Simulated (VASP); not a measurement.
## Sr3Ga: single point with PBE

The system is Sr3Ga.

```
Sr Ga
1.0
     3.79742    0.00000    0.00000
    -1.89871    3.28867    0.00000
     0.00000    0.00000   11.70550
Sr Ga
3 1
Cartesian
  1.8987 1.0962 0.0000
  0.0000 0.0000 8.6909
  0.0000 0.0000 3.0146
  1.8987 1.0962 5.8527
```

This cell differs from its parent crystal: Mg replaced by Sr, lengths x 1.178, strained.

```json
{"Program": "VASP 6.6.1", "Task": "single point", "Functional": "PBE", "Potentials or basis": "VASP PAW PBE potentials, release 64 (Sr_sv, Ga_d)", "Cutoff": "520 eV", "k mesh": "6 × 6 × 2", "Occupations": "gaussian, width 0.1 eV", "Spin": "no spin polarisation"}
```

```yaml
Pressure: 3.5 GPa
Largest_force: 1.352 eV/Å
Band_gap_on_the_k_mesh: zero (an odd number of electrons rules out a gap without spin polarisation)
```

Forces on the atoms (eV/Å):
```
Sr   0.000  0.000  0.000
Sr   0.000  0.000 -1.352
Sr   0.000  0.000  1.352
Ga   0.000  0.000  0.000
```

Stress tensor (GPa, compression positive):
```
4.08 0.00 0.00
0.00 4.08 0.00
0.00 0.00 2.30
```

Levels at points of the mesh, in eV from the Fermi level:
```csv
k point,band 17,band 18,band 19,band 20,band 21,band 22,band 23,band 24,band 25,band 26
"(0.00, 0.00, 0.00)",-14.61,-6.62,-3.45,-2.99,-1.22,0.18,1.65,2.35,2.56,2.56
"(0.50, 0.00, 0.00)",-14.59,-4.65,-1.72,-1.02,-0.87,-0.07,0.24,0.35,0.44,1.87
"(0.00, 0.00, 0.50)",-14.61,-6.61,-3.80,-2.02,-1.97,0.30,1.46,2.57,2.61,2.61
"(0.50, 0.00, 0.50)",-14.59,-4.65,-1.67,-1.03,-0.81,-0.45,0.24,0.54,0.55,1.83
```

It took 39 s on 1 thread of Intel(R) Xeon(R) 6975P-C (Granite Rapids) (shared host), peak memory 0.26 GiB.

Caveat: the cell differs from its parent crystal (Mg replaced by Sr, lengths x 1.178, strained); the cell stands under pressure; forces of over 1 eV/Å act on the atoms, so gaps and moduli don't describe the material at rest.
